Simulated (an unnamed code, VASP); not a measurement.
## FeNi2I6 in VASP and in the unnamed code

```xyz
9
Lattice="10.1708 0.0000 0.0000 -5.0854 8.8081 0.0000 0.0000 0.0000 4.3149" Properties=species:S:1:pos:R:3 pbc="T T T"
I     2.5742    0.0000    2.1574
I     3.7983    6.5788    2.1574
I    -1.2871    2.2293    2.1574
I     6.1380    0.0000    0.0000
I     2.0164    3.4924    0.0000
I    -3.0690    5.3157    0.0000
Ni   -0.0005    5.8724    2.1574
Ni    5.0859    2.9358    2.1574
Fe    0.0000    0.0000    0.0000
```

Alike in both runs: task single point; functional PBEsol; k mesh 4 × 4 × 8; no spin polarisation.

|  | VASP | unnamed code |
| --- | --- | --- |
| version | VASP 6.6.1 | unnamed code |
| potentials or method | VASP PAW PBE potentials, release 64 (I, Ni, Fe) | PAW plane waves |
| plane-wave cutoff (eV) | 520 | 420 |
| occupations | fermi-dirac, width 0.1 eV | fermi-dirac |
| valence electrons in the cell | 70 | 154 |

The unnamed code gave:

- pressure (GPa): -6.8
- rms of the force components (eV/Å): 0.359

Q: Estimate VASP's values.

A: Pressure (GPa): -6.8; rms of the force components (eV/Å): 0.356.

VASP's potentials were made for PBE, not for PBEsol. VASP's potentials hold 70 valence electrons a cell and the unnamed code's 154, so a difference there can come from the potentials and not from the codes. The unnamed code's warnings: structure snapped to symmetry.

Spin-orbit coupling is off throughout.
